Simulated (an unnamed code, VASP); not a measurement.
# Two plane-wave programs on Sc

File INCAR:

```
SYSTEM = Sc
ALGO = Normal ; EDIFF = 1E-6
ENCUT = 500 ; GGA = CA
GGA_COMPAT = .FALSE. ; ISIF = 2
ISMEAR = -1 ; LASPH = .TRUE.
LCHARG = .FALSE. ; LREAL = .FALSE.
LWAVE = .FALSE. ; NBANDS = 18
NELM = 120 ; PREC = Accurate
SIGMA = 0.1
```

KPOINTS

```
k-points
0
G
  11 11 6
  0 0 0
```

Contents of POSCAR:

```
Sc
1.0
    3.2269060027      0.0000000000      0.0000000000
   -1.6134530014      2.7945825740      0.0000000000
    0.0000000000      0.0000000000      5.0094253455
Sc
2
Direct
    0.3333333333      0.6666666667      0.2500000000
    0.6666666667      0.3333333333      0.7500000000
```

Input for the unnamed code:

```yaml
crystal:
  lattice:
    - [3.2269060027, 0.0, 0.0]
    - [-1.6134530014, 2.794582574, 0.0]
    - [0.0, 0.0, 5.0094253455]
  atoms:
    - { symbol: Sc, position: [0.3333333333, 0.6666666667, 0.25] }
    - { symbol: Sc, position: [0.6666666667, 0.3333333333, 0.75] }
hamiltonian:
  xc: lda
  pseudopotentials:
    kind: paw
    paw:
      Sc: "pseudopotentials/Sc.paw"
basis:
  ecutwfc: 600
  fft_grid_basis: typed
kpoints:
  mp_grid: { grid: [11, 11, 6], shift: [0, 0, 0] }
magnetization:
  spin_polarized: false
scf:
  occupations: { method: fermi_dirac, width: 0.1 }
  lower_state_search: "off"
output:
  stress: true
```

Alike in both runs: task single point; functional LDA; k mesh 11 × 11 × 6; occupations fermi-dirac, width 0.1 eV; no spin polarisation.

|  | VASP | unnamed code |
| --- | --- | --- |
| version | VASP 6.6.1 | unnamed code |
| potentials or method | VASP PAW LDA potentials, release 64 (Sc_sv), cutoff 500 eV | plane waves (600 eV) with PAW, scalar-relativistic |
| valence electrons in the cell | 22 | 22 |

The unnamed code gave:

```
pressure (GPa) : 0.0
```

Q: Which values does VASP return?

A: Pressure (GPa): 0.1.

LDA's correlation is that of Perdew and Zunger in VASP and of Perdew and Wang (1992) in the unnamed code.

How long it took:

- unnamed code: 1.5 s of wall time on 2 threads of an Arm Neoverse V2, started by `dft run input.yaml --threads 2 --pin off --max-ram 5120MiB --backend cpu --events-out ev --progress --plain --runs-dir out`.

Each time is that of a single run on a shared host, so it is rough. A run may also have computed things that aren't shown. The unnamed code was a development build. These times show the scale of the cost.
